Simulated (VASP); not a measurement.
# BP (P1) in VASP: a series of runs

Runs on BP. Level: PBE. Tasks: single point.

Program: VASP 6.6.1. These are calculated values, not measurements. Logs are shortened: lines on timing, memory, paths and dates and some standing lists are left out, and cuts for length are marked.

## 1. The cell of the first run

The typed cell holds 10 atoms: a = 3.255 Å, b = 3.748 Å, c = 9.131 Å, α = 90.22°, β = 90.30°, γ = 90.61°.

## 2. Single point, PBE

File INCAR:

```
SYSTEM = BP
ALGO     = Normal         ! electronic algorithm
EDIFF    = 1E-7           ! SCF threshold, eV
ENCUT    = 520            ! plane-wave cutoff, eV
GGA      = PE             ! functional
ISIF     = 2              ! what is computed and relaxed
ISMEAR   = 0              ! smearing method
LASPH    = .True.         ! aspherical terms in the spheres
LCHARG   = .False.        ! write CHGCAR
LREAL    = .False.        ! projectors in reciprocal space
LWAVE    = .False.        ! write WAVECAR
NBANDS   = 31             ! bands
NELM     = 100            ! most SCF steps
PREC     = Accurate       ! precision mode
SIGMA    = 0.1            ! smearing width, eV
```

File KPOINTS:

```
k-points
0
Gamma
  12 10 4
  0 0 0
```

File POSCAR:

```
BP
1.0
    3.2547608042     -0.0028153045      0.0004336509
   -0.0365017212      3.7474318555      0.0018155148
   -0.0491327040     -0.0400957246      9.1311093460
B P
5 5
Direct
    0.7450188899      0.3954466575      0.3426677528
    0.2399243753      0.6184382153      0.3370095953
    0.2616853745      0.1128506727      0.8640401410
    0.7641882487      0.8802204824      0.8623650802
    0.2359207128      0.8261698189      0.1602199196
    0.0308938373      0.5147336286      0.9927426430
    0.4680646354      0.0232289804      0.4559175961
    0.2538740187      0.3097973921      0.6648552473
    0.7544811945      0.6943217847      0.6616234841
    0.7459487129      0.1247923673      0.1585585406
```

Potentials or basis: VASP PAW PBE potentials, release 64 (B, P).

Command:

```
$ cat potpaw_PBE.64/B/POTCAR potpaw_PBE.64/P/POTCAR > POTCAR
$ mpirun -np 1 vasp_std > vasp.out
```

OUTCAR:

```text
SYSTEM = BP
   EDIFF = 1E-7
   ENCUT = 520
   GGA = PE
   ISIF = 2
   ISMEAR = 0
   LASPH = .True.
   LREAL = .False.
   NELM = 100
   PREC = Accurate

 ion  position               nearest neighbor table
   1  0.745  0.395  0.343-   2 1.81   2 1.85   7 1.95  10 1.96
   2  0.240  0.618  0.337-   5 1.79   1 1.81   1 1.85   7 2.00
   3  0.262  0.113  0.864-   4 1.83   4 1.86   8 1.97   6 2.06
   4  0.764  0.880  0.862-   3 1.83   3 1.86   9 1.96   6 2.02
   5  0.236  0.826  0.160-   2 1.79  10 1.96  10 1.99   6 2.03
   6  0.031  0.515  0.993-   4 2.02   5 2.03   3 2.06  10 2.30  10 2.90
   7  0.468  0.023  0.456-   1 1.95   2 2.00   8 2.30   9 2.44  10 2.89
   8  0.254  0.310  0.665-   3 1.97   9 2.16   9 2.18   7 2.30   9 2.81   9 2.84
   9  0.754  0.694  0.662-   4 1.96   8 2.16   8 2.18   7 2.44   8 2.81   8 2.84
  10  0.746  0.125  0.159-   5 1.96   1 1.96   5 1.99   6 2.30   7 2.89   6 2.90

  LATTYP: Found a triclinic cell.
 ALAT       =     3.2547620507
 B/A-ratio  =     1.5330355064
 C/A-ratio  =     2.8055290741
 COS(alpha) =     0.0005258231
 COS(beta)  =     0.0052436408
 COS(gamma) =     0.6602656590

  Lattice vectors:

 A1 = (   3.2547608042,  -0.0028153045,   0.0004336509)
 A2 = (   3.2912625254,  -3.7502471600,  -0.0013818639)
 A3 = (   0.0491327040,   0.0400957246,  -9.1311093460)

Analysis of symmetry for initial positions (statically):
=====================================================================
 Subroutine PRICEL returns:
 Original cell was already a primitive cell.

 Routine SETGRP: Setting up the symmetry group for a
 triclinic supercell.

 Subroutine GETGRP returns: Found  1 space group operations
 (whereof  1 operations were pure point group operations)
 out of a pool of  2 trial point group operations.

The static configuration has the point symmetry C_1 .

Analysis of symmetry for dynamics (positions and initial velocities):
=====================================================================
 Subroutine PRICEL returns:
 Original cell was already a primitive cell.

 Routine SETGRP: Setting up the symmetry group for a
 triclinic supercell.

 Subroutine GETGRP returns: Found  1 space group operations
 (whereof  1 operations were pure point group operations)
 out of a pool of  2 trial point group operations.

The dynamic configuration has the point symmetry C_1 .

 Subroutine INISYM returns: Found  1 space group operations
 (whereof  1 operations are pure point group operations),
 and found     1 'primitive' translations

----------------------------------------------------------------------------------------

                                     Primitive cell

  volume of cell :     111.3715

  direct lattice vectors                    reciprocal lattice vectors
     3.254760804 -0.002815304  0.000433651     0.307244606  0.002991897  0.001666361
    -0.036501721  3.747431855  0.001815515     0.000230665  0.266851094  0.001173014
    -0.049132704 -0.040095725  9.131109346    -0.000014637 -0.000053199  0.109515406

  length of vectors
     3.254762051  3.747610063  9.131329562     0.307263691  0.266853772  0.109515420

  position of ions in fractional coordinates (direct lattice)
     0.745018890  0.395446658  0.342667753
     0.239924375  0.618438215  0.337009595
     0.261685374  0.112850673  0.864040141
     0.764188249  0.880220482  0.862365080
     0.235920713  0.826169819  0.160219920
     0.030893837  0.514733629  0.992742643
     0.468064635  0.023228980  0.455917596
     0.253874019  0.309797392  0.664855247
     0.754481195  0.694321785  0.661623484
     0.745948713  0.124792367  0.158558541

  ion indices of the primitive-cell ions
   primitive index   ion index
                 1           1
                 2           2
                 3           3
                 4           4
                 5           5
                 6           6
                 7           7
                 8           8
                 9           9
                10          10

----------------------------------------------------------------------------------------

 KPOINTS: k-points

Automatic generation of k-mesh.
 Grid dimensions read from file:
 generate k-points for:   12   10    4

 Generating k-lattice:

  Cartesian coordinates                     Fractional coordinates (reciprocal lattice)
     0.025603717  0.000249325  0.000138863     0.083333333 -0.000000000 -0.000000000
     0.000023066  0.026685109  0.000117301     0.000000000  0.100000000 -0.000000000
    -0.000003659 -0.000013300  0.027378852     0.000000000  0.000000000  0.250000000

  Length of vectors
     0.025605308  0.026685377  0.027378855

  Shift w.r.t. Gamma in fractional coordinates (k-lattice)
     0.000000000  0.000000000  0.000000000

 Subroutine IBZKPT returns following result:
 ===========================================

 Found    244 irreducible k-points:

 Following reciprocal coordinates:
            Coordinates               Weight
  0.000000  0.000000  0.000000      1.000000
  0.083333 -0.000000 -0.000000      2.000000
  0.166667 -0.000000  0.000000      2.000000
  0.250000 -0.000000  0.000000      2.000000
  0.333333 -0.000000 -0.000000      2.000000
  0.416667  0.000000  0.000000      2.000000
[... 16 lines left out ...]
  0.250000  0.200000 -0.000000      2.000000
  0.333333  0.200000  0.000000      2.000000
 [... further k-points ...]
   k-points           NKPTS =    244   k-points in BZ     NKDIM =    244   number of bands    NBANDS=     31
   number of dos      NEDOS =    301   number of ions     NIONS =     10
   total plane-waves  NPLWV =  47040
   dimension x,y,z NGX =    24 NGY =   28 NGZ =   70
   dimension x,y,z NGXF=    48 NGYF=   56 NGZF=  140
   ions per type =               5   5
   NGX,Y,Z   is equivalent  to a cutoff of  12.26, 12.42, 12.74 a.u.
   NGXF,Y,Z  is equivalent  to a cutoff of  24.52, 24.84, 25.49 a.u.
 SYSTEM =  BP
   PREC   = accura    normal or accurate (medium, high low for compatibility)
   ISTART =      0    job   : 0-new  1-cont  2-samecut
   ICHARG =      2    charge: 1-file 2-atom 10-const
   ISPIN  =      1    spin polarized calculation?
   LNONCOLLINEAR =      F non collinear calculations
   LSORBIT =      F    spin-orbit coupling
   LASPH  =      T    aspherical Exc in radial PAW
   ENCUT  =  520.0 eV  38.22 Ry    6.18 a.u.   6.05  6.97 16.98*2*pi/ulx,y,z
   NELM   =    100;   NELMIN=  2; NELMDL= -5     # of ELM steps
   EDIFF  = 0.1E-06   stopping-criterion for ELM
   LREAL  =      F    real-space projection
   EDIFFG = 0.1E-05   stopping-criterion for IOM
   NSW    =      0    number of steps for IOM
   IBRION =     -1    ionic relax: 0-MD 1-quasi-New 2-CG
   NFREE  =      0    steps in history (QN), initial steepest desc. (CG)
   ISIF   =      2    stress and relaxation
   ISYM   =      2    0-nonsym 1-usesym 2-fastsym
   POTIM  = 0.5000    time-step for ionic-motion
   TEBEG  =    0.0;   TEEND  =   0.0 temperature during run
   PSTRESS=    0.0 pullay stress
   NELECT =      40.0000    total number of electrons
   NUPDOWN=      -1.0000    fix difference up-down
   EMIN   =  10.00;   EMAX   =-10.00  energy-range for DOS
   EFERMI =   0.00;   METHOD = LEGACY
   ISMEAR =     0;   SIGMA  =   0.10  broadening in eV -4-tet -1-fermi 0-gaus
   EFERMI_NEDOS =   21; number of points for ismear=-14 and -15
   IALGO  =     38    algorithm
   IMIX   =      4    mixing-type and parameters
     AMIX     =   0.40;   BMIX     =  1.00
     AMIX_MAG =   1.60;   BMIX_MAG =  1.00
  volume/ion in A,a.u.               =      11.14        75.16
  Fermi-wavevector in a.u.,A,eV,Ry     =   1.163689  2.199053 18.424623  1.354172
  Thomas-Fermi vector in A             =   2.300236
   LORBIT       =      0    0 simple, 1 ext, 2 COOP (PROOUT), +10 PAW based schemes
   GGA     = PE    functional components
   LHFCALC =     F    Hartree Fock is set to
   AEXX    =    0.0000 exact exchange contribution
   IVDW    =     0    specifies the selected vdW correction
   LEPSILON=     F    determine dielectric tensor
   LRPA    =     F    only Hartree local field effects (RPA)
 non-spin polarized calculation
 Gauss-broadening in eV      SIGMA  =   0.10
  energy-cutoff  :      520.00
  volume of cell :      111.37
 maximum number of plane-waves:      3030
   NGX = 13   NGY = 13   NGZ = 33

 number of electron      40.0000001 magnetization

 Free energy of the ion-electron system (eV)
  ---------------------------------------------------
  ext. energy  EPLUGINS =         0.00000000
  ---------------------------------------------------
  free energy    TOTEN  =       -57.97756848 eV

  energy without entropy =      -57.97209392  energy(sigma->0) =      -57.97483120

 E-fermi :   8.3780     XC(G=0): -11.3328

 val. band max:        8.3646532348   @ k =  -0.0000   0.3000   0.0000
 cond. band min:       8.3806693479   @ k =  -0.0833   0.4000   0.5000
 fundamental gap:      0.0160161131
 Fermi energy:         8.3780172672

 k-point     1 :       0.0000    0.0000    0.0000
  band No.  band energies     occupation
      1      -8.4910      2.00000
      2      -6.6896      2.00000
      3      -5.6417      2.00000
      4      -2.3025      2.00000
      5      -1.0230      2.00000
      6       0.4491      2.00000
[... 23 lines left out ...]
     30      14.2830      0.00000
     31      14.4038      0.00000

 k-point     2 :       0.0833   -0.0000   -0.0000
  band No.  band energies     occupation
      1      -8.4055      2.00000
      2      -6.6115      2.00000
      3      -5.5735      2.00000
      4      -2.2484      2.00000
      5      -0.9646      2.00000
      6       0.2698      2.00000
[... 23 lines left out ...]
     30      13.9473      0.00000
     31      14.2607      0.00000

 k-point     3 :       0.1667   -0.0000    0.0000
  band No.  band energies     occupation
      1      -8.1505      2.00000
      2      -6.3801      2.00000
      3      -5.3754      2.00000
      4      -2.1051      2.00000
      5      -0.8491      2.00000
      6      -0.3433      2.00000
[... 703 lines left out ...]
     30      13.5476      0.00000
     31      14.2519      0.00000

 k-point    24 :       0.3333    0.2000    0.0000
  band No.  band energies     occupation
      1      -6.8138      2.00000
      2      -5.1699      2.00000
      3      -4.4207      2.00000
      4      -2.6089      2.00000
      5      -1.8821      2.00000
      6      -0.7718      2.00000
[... 23 lines left out ...]
     30      13.5389      0.00000
     31      14.3884      0.00000

 [... further k-points ...]
[... 5 lines left out ...]
  --------------------------------------------------------------------------------------
  -------------------------------------------------------------------------------------
  Total       -0.1723269     -0.1849873     -0.1236231     -0.0054506      0.0058895      0.0215351
  in kB       -2.4790749     -2.6612066     -1.7784279     -0.0784111      0.0847250      0.3098012
  external PRESSURE =      -2.3062365 kB  Pullay stress =       0.0000000 kB

 VOLUME and BASIS-vectors are now :
 -----------------------------------------------------------------------------
  energy-cutoff  :      520.00
  volume of cell :      111.37
      direct lattice vectors                 reciprocal lattice vectors
     3.254760804 -0.002815304  0.000433651     0.307244606  0.002991897  0.001666361
    -0.036501721  3.747431855  0.001815515     0.000230665  0.266851094  0.001173014
    -0.049132704 -0.040095725  9.131109346    -0.000014637 -0.000053199  0.109515406

 POSITION                                       TOTAL-FORCE (eV/Angst)
 -----------------------------------------------------------------------------------
      2.39359      1.46607      3.12998         0.002436     -0.008681      0.001108
      0.74176      2.30337      3.07850         0.000351     -0.000048     -0.000695
      0.80515      0.38752      7.88996        -0.004027      0.000202      0.002929
      2.41275      3.26184      7.87628         0.005498     -0.004607      0.006940
      0.72984      3.08893      1.46459        -0.002990      0.005089     -0.004547
      0.03299      1.88904      9.06579        -0.008339     -0.007240      0.005723
      1.50019      0.06745      4.16328        -0.003584      0.011103      0.010545
      0.78232      1.13357      6.07154         0.006746      0.039227     -0.019054
      2.39780      2.57327      6.04294        -0.003044     -0.045162      0.000574
      2.41554      0.45919      1.44837         0.006954      0.010118     -0.003523
 -----------------------------------------------------------------------------------
    total drift:                                0.000092      0.000013      0.000079

  FREE ENERGIE OF THE ION-ELECTRON SYSTEM (eV)
  ---------------------------------------------------
  free  energy   TOTEN  =       -57.9775684801 eV

  energy  without entropy=      -57.9720939195  energy(sigma->0) =      -57.97483120
```

Run time: 12 min. Hardware: 1 thread of AMD EPYC 7R43 (Zen 3), shared host; peak memory 0.6 GiB.

Results:

```
Free energy            : -57.9776 eV
Pressure               : -0.2 GPa
Largest force          : 0.045 eV/Å
Band gap on the k mesh : zero (band 20 reaches 8.58 eV, above the bottom of band 21 at 8.22 eV)
```

Forces on the atoms (eV/Å):
```
B    0.002 -0.009  0.001
B    0.000  0.000 -0.001
B   -0.004  0.000  0.003
B    0.005 -0.005  0.007
B   -0.003  0.005 -0.005
P   -0.008 -0.007  0.006
P   -0.004  0.011  0.011
P    0.007  0.039 -0.019
P   -0.003 -0.045  0.001
P    0.007  0.010 -0.004
```

## 3. Single point, PBE

This run uses another cell than the first one, of 9.25 Å³/atom, 0.831 times its volume.

File INCAR:

```
SYSTEM = BP
  ALGO = Normal
  EDIFF = 1E-7
  ENCUT = 520
  GGA = PE
  ISIF = 2
  ISMEAR = 0
  LASPH = .True.
  LCHARG = .False.
  LREAL = .False.
  LWAVE = .False.
  NBANDS = 31
  NELM = 100
  PREC = Accurate
  SIGMA = 0.1
```

File KPOINTS:

```
k-points
0
Gamma
  6 6 2
  0 0 0
```

File POSCAR:

```
BP
1.0
    3.1769623000      0.0000000000      0.0000000000
    0.0000000000      3.4948234300      0.0000000000
    0.0000000000      0.0000000000      8.3335045700
B P
5 5
Direct
    0.7544857200      0.3451035300      0.3554785100
    0.2455142800      0.6548964700      0.3554785100
    0.2544857200      0.1548964700      0.8554785100
    0.7455142800      0.8451035300      0.8554785100
    0.2544857200      0.8451035300      0.1445214900
    0.0000000000      0.5000000000      0.0000000000
    0.5000000000      0.0000000000      0.5000000000
    0.2455142800      0.3451035300      0.6445214900
    0.7544857200      0.6548964700      0.6445214900
    0.7455142800      0.1548964700      0.1445214900
```

Potentials or basis: VASP PAW PBE potentials, release 64 (B, P).

Command:

```
$ cat potpaw_PBE.64/B/POTCAR potpaw_PBE.64/P/POTCAR > POTCAR
$ mpirun -np 1 vasp_std > vasp.out
```

It took 100 s on 1 thread of AMD EPYC 7R43 (Zen 3), shared host; peak memory 0.2 GiB.

It converged, with:

```
Free energy            : -51.2164 eV
Pressure               : 54.5 GPa
Largest force          : 10.267 eV/Å
Band gap on the k mesh : zero (band 20 reaches 10.84 eV, above the bottom of band 21 at 10.33 eV)
```

Forces in eV/Å, atoms in the order of the input:
```
B     0.868   2.651  -0.056
B    -0.714  -1.579  -1.761
B     0.292  -2.319  -0.550
B    -0.390   2.160  -0.666
B    -0.292  -0.558   2.507
P     2.948   4.092  -5.117
P    -0.053  -0.123 -10.266
P    -1.514  -1.792   5.137
P     1.449   1.959   5.246
P    -2.594  -4.489   5.526
```

Stress tensor (GPa, compression positive):
```
46.79 -7.05 -5.24
-7.05 61.43 -4.82
-5.24 -4.82 55.20
```

Levels at points of the mesh, in eV from the Fermi level:
```tsv
k point	band 16	band 17	band 18	band 19	band 20	band 21	band 22	band 23	band 24	band 25
(0.00, 0.00, 0.00)	-2.98	-2.45	-1.90	-1.17	-0.03	0.41	0.82	1.79	2.84	3.23
(0.50, 0.00, 0.00)	-3.23	-2.22	-2.15	-1.86	-1.17	0.09	0.16	1.64	1.76	2.76
(0.00, 0.50, 0.00)	-1.72	-1.46	-1.28	-0.89	0.08	0.24	0.95	1.55	1.72	3.41
(0.50, 0.50, 0.00)	-4.41	-3.89	-3.32	-3.18	-3.00	3.30	3.82	4.06	4.70	5.18
(0.00, 0.00, 0.50)	-3.04	-2.94	-2.11	-0.91	-0.70	-0.29	1.35	3.38	3.72	4.06
(0.50, 0.00, 0.50)	-3.24	-3.02	-2.44	-2.17	-1.95	0.10	0.50	1.63	1.87	1.94
(0.00, 0.50, 0.50)	-2.44	-1.94	-1.51	-1.14	0.22	0.42	0.99	1.72	1.92	3.74
(0.50, 0.50, 0.50)	-5.30	-3.29	-1.96	-1.28	-1.00	0.89	1.93	2.65	2.91	5.55
```

Caveat: the k points lie up to 0.38 Å⁻¹ apart; forces of over 1 eV/Å act on the atoms, so gaps and moduli don't describe the material at rest.
